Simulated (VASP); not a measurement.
LiF:

```xyz
12
Lattice="3.0930 0.0000 0.0000 -1.5465 2.6786 0.0000 0.0000 0.0000 14.4620" Properties=species:S:1:pos:R:3 pbc="T T T"
Li    0.0000    0.0000    0.0000
Li    0.0000    1.7857    2.4103
Li    1.5465    0.8929    4.8207
Li    0.0000    0.0000    7.2310
Li    1.5465    0.8929    9.6414
Li    0.0000    1.7857   12.0517
F     0.0000    0.0000    1.8078
F     0.0000    1.7857    4.2181
F     1.5465    0.8929    6.6284
F     0.0000    0.0000    9.0388
F     1.5465    0.8929   11.4491
F     0.0000    1.7857   13.8595
```

```yaml
Program: VASP 6.6.1
Task: relaxation of cell and atoms
Functional: PBEsol
Potentials_or_basis: VASP PAW PBE potentials, release 64 (Li_sv, F)
Cutoff: 600 eV
k_mesh: 9 × 9 × 2
Occupations: gaussian, width 0.02 eV
Spin: no spin polarisation
```

At the start: pressure 0.1 GPa; volume 9.98 Å³/atom.

Task: Where does the relaxation end?

Result: Over 9 steps the energy falls by 4.3 meV/atom and the volume is 9.98 Å³/atom (-0.1 %); space group P6_3mc (No. 186, to 0.1 Å) before and after.

Step by step:
```
step  energy change (eV)  largest force (eV/Å)  pressure (GPa)  volume (Å³)
   1              0.0000                0.2681            0.13       119.82
   2             -0.0407                0.0948           -0.11       119.95
   3             -0.0479                0.0434           -0.17       120.03
   4             -0.0479                0.0395           -0.18       120.03
   5             -0.0488                0.0331           -0.07       119.81
   6             -0.0501                0.0164            0.23       119.17
   7             -0.0508                0.0138            0.11       119.43
   8             -0.0511                0.0108           -0.01       119.72
   9             -0.0511                0.0093           -0.02       119.73
```

Final structure:
```yaml
crystal:
  lattice:
    - [3.05588, 0.00000, 0.00000]
    - [-1.52794, 2.64647, 0.00000]
    - [0.00000, 0.00000, 14.80427]
  atoms:
    - { symbol: Li, position: [0.00000, 0.00000, 0.99997] }
    - { symbol: Li, position: [0.33333, 0.66667, 0.16542] }
    - { symbol: Li, position: [0.66667, 0.33333, 0.33296] }
    - { symbol: Li, position: [0.00000, 0.00000, 0.49997] }
    - { symbol: Li, position: [0.66667, 0.33333, 0.66542] }
    - { symbol: Li, position: [0.33333, 0.66667, 0.83296] }
    - { symbol: F, position: [0.00000, 0.00000, 0.12536] }
    - { symbol: F, position: [0.33333, 0.66667, 0.29188] }
    - { symbol: F, position: [0.66667, 0.33333, 0.45941] }
    - { symbol: F, position: [0.00000, 0.00000, 0.62536] }
    - { symbol: F, position: [0.66667, 0.33333, 0.79188] }
    - { symbol: F, position: [0.33333, 0.66667, 0.95941] }
```

Caveat: the cutoff is under 1.25 times the usual one of these potentials, so pressure, stress and relaxed cells hold a basis-set (Pulay) error; the PAW data sets were made with another functional, which shifts forces and pressure a little.

Timing: the PBEsol cell relaxation behind this (12 atoms in its input) took 5.9 min of wall time on one MPI rank of Intel Xeon 6975P-C (Granite Rapids). The command was `mpirun -np 1 vasp_std > vasp.out`. The host was shared, so the time is rough.
